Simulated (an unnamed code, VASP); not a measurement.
One calculation of Nb2Ru, two programs

```
Nb Ru
1.0
     0.00000    2.31938    6.59912
     1.63414    0.00000    6.59912
     1.63414    2.31938    0.00000
Nb Ru
2 1
Direct
  0.33944 0.33944 0.66056
  0.66056 0.66056 0.33944
  0.00000 0.00000 0.00000
```

Alike in both runs: task relaxation of cell and atoms; functional LDA; k mesh 16 × 16 × 16; occupations gaussian, width 0.1 eV; no spin polarisation.

```csv
,VASP,unnamed code
version,VASP 6.6.1,unnamed code
potentials or method,"VASP PAW LDA potentials, release 64 (Nb_sv, Ru_pv)","scalar-relativistic, plane waves, PAW"
plane-wave cutoff (eV),500,420
valence electrons in the cell,40,42
```

```tsv
	VASP	unnamed code	unnamed code less VASP
gap on the k mesh at the Fermi level, each at its own relaxed structure (eV)	none	none	-
relaxed volume (Å³/atom)	15.81	15.80	-0.008
relaxed length of the cell vector where the two differ most in proportion (Å)	6.888	6.885	-0.0027
```

LDA's correlation is that of Perdew and Zunger in VASP and of Perdew and Wang (1992) in the unnamed code. A gap of «none» marks a metal or a gap that the smearing closes. VASP's potentials hold 40 valence electrons a cell and the unnamed code's 42, so a difference there can come from the potentials and not from the codes.

Time and hardware:

|  | VASP | unnamed code |
| --- | --- | --- |
| wall time | not given | 5.5 min |
| run on | 1 core | 1 thread |
| processor | Intel Xeon 6975P-C (Granite Rapids) | Intel Xeon Platinum 8175M (Skylake/Cascade Lake) |
| launch command | `mpirun -np 1 vasp_std > vasp.out` | `dft run input.yaml --threads 1 --pin off --max-ram 2560MiB --backend cpu --events-out ev --progress --plain --runs-dir out` |

Each run was timed once on a host shared with other jobs, which can slow it. The unnamed code's time covers its whole relaxation, of 7 steps. The unnamed code was a development build.
